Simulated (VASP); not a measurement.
A run of VASP 6.6.1 is set up as follows.

The input INCAR:

```
PREC = Accurate
ENCUT = 520
EDIFF = 1E-7
ISMEAR = 0
SIGMA = 0.02
LREAL = F
LASPH = T
NELM = 120
ALGO = Normal
ISIF = 2
LWAVE = F
LCHARG = F
GGA = PS
IBRION = 2
NSW = 60
EDIFFG = -0.002
GGA_COMPAT = F
NELMIN = 4
```

Contents of KPOINTS:

```
regular mesh
0
Gamma
  8 8 8
```

Contents of POSCAR:

```
BeS
1.0
    0.0000000000      2.3946769380      2.3946769380
    2.3946769380      0.0000000000      2.3946769380
    2.3946769380      2.3946769380      0.0000000000
Be S
1 1
Direct
    0.0000000000      0.0000000000      0.0000000000
    0.2500000000      0.2500000000      0.2500000000
```

Potentials or basis: VASP PAW PBE potentials, release 64 (Be, S).

Run with:

```sh
$ cat potpaw_PBE.64/Be/POTCAR potpaw_PBE.64/S/POTCAR > POTCAR
$ mpirun -np 1 vasp_std > vasp.out
```

Predict the band gap on the k mesh.

2.84 eV (least direct gap 5.59 eV).

Final structure:
```cif
data_structure
_symmetry_space_group_name_H-M 'P 1'
_symmetry_Int_Tables_number 1
_cell_length_a 3.3866
_cell_length_b 3.3866
_cell_length_c 3.3866
_cell_angle_alpha 60.000
_cell_angle_beta 60.000
_cell_angle_gamma 60.000
_cell_volume 27.46
loop_
_atom_site_label
_atom_site_type_symbol
_atom_site_fract_x
_atom_site_fract_y
_atom_site_fract_z
_atom_site_occupancy
Be1 Be 0.00000 0.00000 0.00000 1
S1 S 0.25000 0.25000 0.25000 1
```

Caveat: the cell differs from its parent crystal (strained cell); the relaxation stopped at its first step, so nothing moved. A k mesh can miss the band edges.

Time and hardware: the PBEsol relaxation behind this (2 atoms in its input) took 18 s of wall time on one MPI rank of Intel Xeon 8259CL. The host was shared with other jobs.
